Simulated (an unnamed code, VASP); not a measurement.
## Two plane-wave programs on HgS

```
Hg S
1.0
     4.14500    0.00000    0.00000
    -2.07250    3.58968    0.00000
     0.00000    0.00000    9.49600
Hg S
3 3
Cartesian
  2.9836 0.0000 6.3307
  -1.4918 2.5838 3.1653
  0.5807 1.0058 0.0000
  2.0265 0.0000 1.5827
  -1.0132 1.7550 7.9133
  1.0593 1.8347 4.7480
```

Alike in both runs: task single point; functional PBEsol; k mesh 6 × 6 × 2; occupations gaussian, width 0.1 eV; no spin polarisation.

```csv
,VASP,unnamed code
version,VASP 6.6.1,unnamed code
potentials or method,"VASP PAW PBE potentials, release 64 (Hg, S), cutoff 500 eV","scalar-relativistic, plane waves, PAW"
valence electrons in the cell,54,78
```

```csv
,VASP,unnamed code,unnamed code less VASP
gap on the k mesh at the Fermi level (eV),1.40,1.38,-0.018
least direct gap on the mesh (eV),1.40,1.38,-0.018
pressure (GPa),1.0,0.5,-0.49
"traceless stress, the component that is largest in VASP (GPa)",0.08,-0.05,-0.129
rms of the force components (eV/Å),0.105,0.067,-0.0380
```

VASP's potentials were made for PBE, not for PBEsol. Atom by atom the forces differ by 0.039 eV/Å (rms over components). With one functional, cell and mesh, what is left measures potentials, basis and numerics. VASP's potentials hold 54 valence electrons a cell and the unnamed code's 78, so a difference there can come from the potentials and not from the codes.

Neither program's run includes spin-orbit coupling.

How long it took:

|  | VASP | unnamed code |
| --- | --- | --- |
| wall time | not given | 8.6 s |
| run on | 1 core | 4 threads |
| processor | AMD EPYC 9R45 (Zen 5) | Intel Xeon at 2.5 GHz (Skylake/Cascade Lake) |
| launch command | `mpirun -np 1 vasp_std > vasp.out` | `dft run input.yaml --threads 4 --pin off --max-ram 10240MiB --backend cpu --events-out ev --progress --plain --runs-dir out` |

Each time is that of a single run on a shared host, so it is rough. A run may also have computed things that aren't shown. The unnamed code was a development build. These times show the scale of the cost.
